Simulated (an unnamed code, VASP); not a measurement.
## Ba2Br in VASP and in the unnamed code

The input INCAR:

```
PREC     = Accurate       # precision mode
ENCUT    = 600            # plane-wave cutoff, eV
EDIFF    = 1E-6           # SCF threshold, eV
ISMEAR   = 0              # smearing method
SIGMA    = 0.1            # smearing width, eV
LREAL    = F              # projectors in reciprocal space
LASPH    = T              # aspherical terms in the spheres
NELM     = 80             # most SCF steps
ALGO     = Normal         # electronic algorithm
ISIF     = 3              # what is computed and relaxed
LWAVE    = F              # write WAVECAR
LCHARG   = F              # write CHGCAR
GGA      = PE             # functional
IBRION   = 2              # ionic algorithm
NSW      = 90             # ionic steps
EDIFFG   = -0.04          # ionic threshold
```

The input KPOINTS:

```
Automatic mesh
0
Gamma
  6 6 6
```

POSCAR

```
Ba2Br
1.0
    2.1813364233      1.2593951712      6.5881940123
   -2.1813364233      1.2593951712      6.5881940123
    0.0000000000     -2.5187903423      6.5881940123
Ba Br
2 1
Direct
    0.7500000000      0.7500000000      0.7500000000
    0.2500000000      0.2500000000      0.2500000000
    0.0000000000      0.0000000000      0.0000000000
```

Input for the unnamed code:

```yaml
crystal:
  lattice:
    - [2.1813364233, 1.2593951712, 6.5881940123]
    - [-2.1813364233, 1.2593951712, 6.5881940123]
    - [0.0, -2.5187903423, 6.5881940123]
  atoms:
    - { symbol: Ba, position: [0.75, 0.75, 0.75] }
    - { symbol: Ba, position: [0.25, 0.25, 0.25] }
    - { symbol: Br, position: [0.0, 0.0, 0.0] }
basis:
  ecutwfc: 420
kpoints:
  mp_grid: { grid: [6, 6, 6] }
hamiltonian:
  xc: pbe
scf:
  occupations: { method: gaussian, width: 0.1 }
  lower_state_search: "off"
output:
  forces: true
  stress: true
  eigenvalues: true
relax:
  adjacent_minimum: "off"
  f_tol: 0.04
  max_steps: 70
  cell: { stress_tol: 0.4 }
```

Alike in both runs: task relaxation of cell and atoms; functional PBE; k mesh 6 × 6 × 6; occupations gaussian, width 0.1 eV; no spin polarisation.

|  | VASP | unnamed code |
| --- | --- | --- |
| version | VASP 6.6.1 | unnamed code |
| potentials or method | VASP PAW PBE potentials, release 64 (Ba_sv, Br) | scalar-relativistic, plane waves, PAW |
| plane-wave cutoff (eV) | 600 | 420 |
| valence electrons in the cell | 27 | 27 |

|  | VASP | unnamed code | unnamed code less VASP |
| --- | --- | --- | --- |
| gap on the k mesh at the Fermi level, each at its own relaxed structure (eV) | none | none | - |
| relaxed volume (Å³/atom) | 48.92 | 48.58 | -0.338 |
| relaxed length of the cell vector where the two differ most in proportion (Å) | 8.884 | 8.753 | -0.1310 |

A gap of «none» marks a metal or a gap that the smearing closes.

Spin-orbit coupling is off throughout. Noted on VASP's run: the volume moved by over 15 %.

Time and hardware:

- unnamed code: 60 s of wall time on 1 thread of an Intel Xeon Platinum 8259CL (Skylake/Cascade Lake), started by `dft run input.yaml --threads 1 --pin off --max-ram 2560MiB --backend cpu --events-out ev --progress --plain --runs-dir out`.

Each run was timed once on a shared host, so it is rough. The unnamed code's time covers its whole relaxation, of 10 steps. The unnamed code was a development build. These times show the scale of the cost.
